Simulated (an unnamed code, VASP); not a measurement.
## CsO: VASP beside the unnamed code

```
Cs O
1.0
    -2.21502    3.29537    3.66454
     2.21502   -3.29537    3.66454
     2.21502    3.29537   -3.66454
Cs O
2 2
Cartesian
  0.0000 0.0000 1.8323
  0.0000 0.0000 5.4968
  0.0000 4.0863 0.0000
  0.0000 2.5045 0.0000
```

Change from the starting cell: strain +0.025 along x and y, -0.025 along z, atoms carried along.

Alike in both runs: task single point; functional LDA; k mesh 8 × 8 × 8; occupations gaussian, width 0.05 eV; no spin polarisation.

|  | VASP | unnamed code |
| --- | --- | --- |
| version | VASP 6.6.1 | unnamed code |
| potentials or method | VASP PAW LDA potentials, release 64 (Cs_sv, O) | scalar-relativistic, plane waves, PAW |
| plane-wave cutoff (eV) | 520 | 420 |
| valence electrons in the cell | 30 | 30 |

The unnamed code gave:

- gap on the k mesh at the Fermi level (eV): 1.56
- least direct gap on the mesh (eV): 1.70
- pressure (GPa): -4.4
- traceless stress, the component that is largest in VASP (GPa): -2.87
- rms of the force components (eV/Å): 0.727

**Question.** Which values does VASP return?

**Answer.** gap on the k mesh at the Fermi level (eV): 1.55; least direct gap on the mesh (eV): 1.69; pressure (GPa): -4.1; traceless stress, the component that is largest in VASP (GPa): -2.73; rms of the force components (eV/Å): 0.663.

LDA's correlation is that of Perdew and Zunger in VASP and of Perdew and Wang (1992) in the unnamed code. Atom by atom the forces differ by 0.064 eV/Å (rms over components).

Spin-orbit coupling is off throughout.

Time and hardware:

|  | VASP | unnamed code |
| --- | --- | --- |
| wall time | not given | 11 s |
| run on | 1 core | 1 thread |
| processor | Intel Xeon Platinum 8488C (Sapphire Rapids) | Arm Neoverse V2 |
| launch command | `mpirun -np 1 vasp_std > vasp.out` | `dft run input.yaml --threads 1 --pin off --max-ram 2560MiB --backend cpu --events-out ev --progress --plain --runs-dir out` |

Each time is that of a single run on a shared host, so it is rough. A run may also have computed things that aren't shown. The unnamed code was a development build.
